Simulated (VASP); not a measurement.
# Ac2SeO2: single point with PBE

The system is Ac2SeO2.

```
CELL_PARAMETERS angstrom
4.25218 0.00000 0.00000
-2.12609 3.68249 0.00000
0.00000 0.00000 7.43200
ATOMIC_POSITIONS crystal
Ac 0.33333 0.66667 0.28677
Ac 0.66667 0.33333 0.71323
O 0.33333 0.66667 0.62340
O 0.66667 0.33333 0.37660
Se 0.00000 0.00000 0.00000
```

| Quantity | Value |
| --- | --- |
| Program | VASP 6.6.1 |
| Task | single point |
| Functional | PBE |
| Potentials or basis | VASP PAW PBE potentials, release 64 (Ac, O, Se) |
| Cutoff | 520 eV |
| k mesh | 6 × 6 × 4 |
| Occupations | gaussian, width 0.05 eV |
| Spin | no spin polarisation |

```
Pressure               : 0.0 GPa
Largest force          : 0.012 eV/Å
Band gap on the k mesh : 2.37 eV (least direct gap 2.47 eV)
```

Forces in eV/Å, atoms in the order of the input:
```
Ac   0.000  0.000  0.004
Ac   0.000  0.000 -0.004
O    0.000  0.000  0.012
O    0.000  0.000 -0.012
Se   0.000  0.000  0.000
```

Levels at points of the mesh, in eV from the valence-band top:
| k point | band 18 | band 19 | band 20 | band 21 | band 22 | band 23 |
| --- | --- | --- | --- | --- | --- | --- |
| (0.00, 0.00, 0.00) | -0.49 | -0.10 | -0.10 | 2.37 | 4.11 | 4.61 |
| (0.50, 0.00, 0.00) | -1.35 | -0.91 | -0.42 | 2.95 | 4.58 | 5.31 |
| (0.00, 0.00, 0.50) | -1.60 | 0.00 | 0.00 | 3.28 | 3.83 | 4.97 |
| (0.50, 0.00, 0.50) | -1.32 | -0.61 | -0.55 | 3.59 | 3.70 | 5.39 |

Wall time 100 s on 1 thread of Intel(R) Xeon(R) Platinum 8124M CPU @ 3.00GHz (Skylake/Cascade Lake), on a shared host, peak memory 0.28 GiB.

Caveat: spin-orbit coupling is left out, which moves the levels of the heavy elements. A k mesh can miss the band edges.
